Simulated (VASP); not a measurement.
Crystal: BiB.

```
B Bi
1.0
     3.86558    0.00000    0.00000
    -1.93279    3.34769    0.00000
     0.00000    0.00000    6.37545
B Bi
2 2
Direct
  0.33333 0.66667 0.00024
  0.66667 0.33333 0.50024
  0.33333 0.66667 0.37476
  0.66667 0.33333 0.87476
```

Base run:

- Program: VASP 6.6.1
- Functional: r2SCAN
- Potentials or basis: VASP PAW PBE potentials, release 64 (B, Bi_d)
- Cutoff: 550 eV
- k mesh: 6 × 6 × 4
- Occupations: fermi-dirac, width 0.02 eV
- Spin: no spin polarisation

Its results: band gap on the k mesh 0.20 eV; pressure -0.1 GPa.

The run is repeated on the same cell with these changes: functional from r2SCAN to PBE-based global hybrid with 10 % exact exchange; cutoff from 550 eV to 420 eV; k mesh from 6 × 6 × 4 to 6 × 6 × 2. What comes out?

Band gap on the k mesh 0.51 eV; pressure -0.1 GPa.

Several settings changed at once.

Caveats: some runs use coarse meshes; the structure was generated, so it needn't be the stable form of BiB; the PAW data sets were made with another functional, which shifts forces and pressure a little; spin-orbit coupling is left out, which moves the levels of the heavy elements.

A k mesh can miss the band edges.

Timing: of two timed runs behind this (inputs of 4 atoms), the shorter took 6.2 min of wall time and the longer 43 min, on one MPI rank of AMD EPYC 7R13 (Zen 3) or Intel Xeon 8481C. Among them: r2SCAN single point, 6.2 min. Launch command: `mpirun -np 1 vasp_std > vasp.out`. The hosts were shared with other jobs.
